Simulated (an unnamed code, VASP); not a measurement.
Two plane-wave programs on BeTe

POSCAR

```
BeTe
1.0
    0.0000000000      2.8364345078      2.8003884957
    2.8364345078      0.0000000000      2.8003884957
    2.8364345078      2.8364345078      0.0000000000
Be Te
1 1
Direct
    0.0000000000      0.0000000000      0.0000000000
    0.2500000000      0.2500000000      0.2500000000
```

File INCAR.step1:

```
PREC = Accurate ; ENCUT = 660
ISMEAR = 0 ; SIGMA = 0.01
LREAL = F ; LASPH = T
NELM = 120 ; NBANDS = 11
GGA = PE ; ALGO = Normal
EDIFF = 1E-5 ; LWAVE = T
LCHARG = F ; GGA_COMPAT = F
```

INCAR.step2

```
PREC = Accurate ; ENCUT = 660
EDIFF = 1E-6 ; ISMEAR = 0
SIGMA = 0.01 ; LREAL = F
LASPH = T ; NELM = 120
ALGO = Normal ; ISIF = 2
LWAVE = F ; LCHARG = F
METAGGA = R2SCAN ; LMIXTAU = T
NBANDS = 11 ; ISTART = 1
GGA_COMPAT = F
```

File KPOINTS:

```
regular mesh
0
Gamma
  8 8 8
```

Input for the unnamed code:

```yaml
crystal:
  lattice:
    - [0.0, 2.8364345078, 2.8003884957]
    - [2.8364345078, 0.0, 2.8003884957]
    - [2.8364345078, 2.8364345078, 0.0]
  atoms:
    - { symbol: Be, position: [0.0, 0.0, 0.0] }
    - { symbol: Te, position: [0.25, 0.25, 0.25] }
basis:
  ecutwfc: 500
kpoints:
  mp_grid: { grid: [8, 8, 8] }
  band_path:
    path:
      - [0.0, 0.0, 0.0]
      - [0.0, 0.0, 0.0]
      - [0.0, 0.0, 0.0]
      - [0.0, 0.0, 0.0]
      - [0.0, 0.0, 0.0]
      - [0.0, 0.0, 0.0]
      - [0.0, 0.0, 0.0]
      - [0.0, 0.0, 0.0]
      - [0.0, 0.0, 0.0]
      - [0.0, 0.0, 0.0]
      - [0.0, 0.0, 0.0]
      - [0.0, 0.0, 0.0]
      - [0.0, 0.0, 0.0]
      - [0.0, 0.0, 0.0]
      - [0.0, 0.0, 0.0]
      - [0.0, 0.0, 0.0]
      - [0.0, 0.0, 0.0]
      - [0.0, 0.0, 0.0]
      - [0.0, 0.0, 0.0]
      - [0.0, 0.0, 0.0]
      - [0.0, 0.0, 0.0]
      - [0.0, 0.0, 0.0]
      - [0.0, 0.0, 0.0]
      - [0.0, 0.0, 0.0]
      - [0.0, 0.0, 0.0]
      - [0.0, 0.0, 0.0]
      - [0.3, 0.3, 0.0]
      - [0.3166666667, 0.3166666667, 0.0]
      - [0.3333333333, 0.3333333333, 0.0]
      - [0.35, 0.35, 0.0]
      - [0.3666666667, 0.3666666667, 0.0]
      - [0.3833333333, 0.3833333333, 0.0]
      - [0.4, 0.4, 0.0]
      - [0.4166666667, 0.4166666667, 0.0]
      - [0.4333333333, 0.4333333333, 0.0]
      - [0.45, 0.45, 0.0]
      - [0.4666666667, 0.4666666667, 0.0]
      - [0.4833333333, 0.4833333333, 0.0]
      - [0.5, 0.5, 0.0]
      - [0.0, 0.3, 0.3]
      - [0.0, 0.3166666667, 0.3166666667]
      - [0.0, 0.3333333333, 0.3333333333]
      - [0.0, 0.35, 0.35]
      - [0.0, 0.3666666667, 0.3666666667]
      - [0.0, 0.3833333333, 0.3833333333]
      - [0.0, 0.4, 0.4]
      - [0.0, 0.4166666667, 0.4166666667]
      - [0.0, 0.4333333333, 0.4333333333]
      - [0.0, 0.45, 0.45]
      - [0.0, 0.4666666667, 0.4666666667]
      - [0.0, 0.4833333333, 0.4833333333]
      - [0.0, 0.5, 0.5]
      - [0.5, 0.5, 0.5]
      - [0.5, 0.5, 0.5]
      - [0.5, 0.5, 0.5]
      - [0.5, 0.5, 0.5]
      - [0.5, 0.5, 0.5]
      - [0.5, 0.5, 0.5]
      - [0.5, 0.5, 0.5]
      - [0.5, 0.5, 0.5]
      - [0.5, 0.5, 0.5]
      - [0.5, 0.5, 0.5]
      - [0.5, 0.5, 0.5]
      - [0.5, 0.5, 0.5]
      - [0.5, 0.5, 0.5]
      - [0.0, 0.0, 0.5]
      - [0.0, 0.0, 0.5]
      - [0.0, 0.0, 0.5]
      - [0.0, 0.0, 0.5]
      - [0.0, 0.0, 0.5]
      - [0.0, 0.0, 0.5]
      - [0.0, 0.0, 0.5]
      - [0.0, 0.0, 0.5]
      - [0.0, 0.0, 0.5]
      - [0.0, 0.0, 0.5]
      - [0.0, 0.0, 0.5]
      - [0.0, 0.0, 0.5]
      - [0.0, 0.0, 0.5]
    npoints: 1
hamiltonian:
  xc: r2scan
  pseudopotentials: { kind: paw, paw: { folder: soft_1 } }
scf:
  occupations: { method: fixed }
  n_extra_bands: 5
output:
  eigenvalues: true
```

Alike in both runs: task single point; functional r2SCAN; k mesh 8 × 8 × 8; no spin polarisation.

|  | VASP | unnamed code |
| --- | --- | --- |
| version | VASP 6.6.1 | unnamed code |
| potentials or method | VASP PAW PBE potentials, release 64 (Be, Te) | scalar-relativistic, plane waves, PAW |
| plane-wave cutoff (eV) | 660 | 500 |
| occupations | gaussian, width 0.01 eV | fixed |
| valence electrons in the cell | 8 | 18 |

```csv
,VASP,unnamed code,unnamed code less VASP
gap on the k mesh at the Fermi level (eV),2.25,2.26,+0.009
least direct gap on the mesh (eV),3.96,3.98,+0.012
```

VASP's potentials were made for PBE, not for r2SCAN. VASP's potentials hold 8 valence electrons a cell and the unnamed code's 18, so a difference there can come from the potentials and not from the codes.

Neither program's run includes spin-orbit coupling.

Run times:

- unnamed code: 3.3 s of wall time on 4 threads of an Arm Neoverse V2, started by `dft run input.yaml --threads 4 --pin off --max-ram 10240MiB --backend cpu --events-out ev --progress --plain --runs-dir out`.

Each run was timed once on a shared host, so it is rough. A time includes anything else that the run computed. The unnamed code was a development build. These times show the scale of the cost.
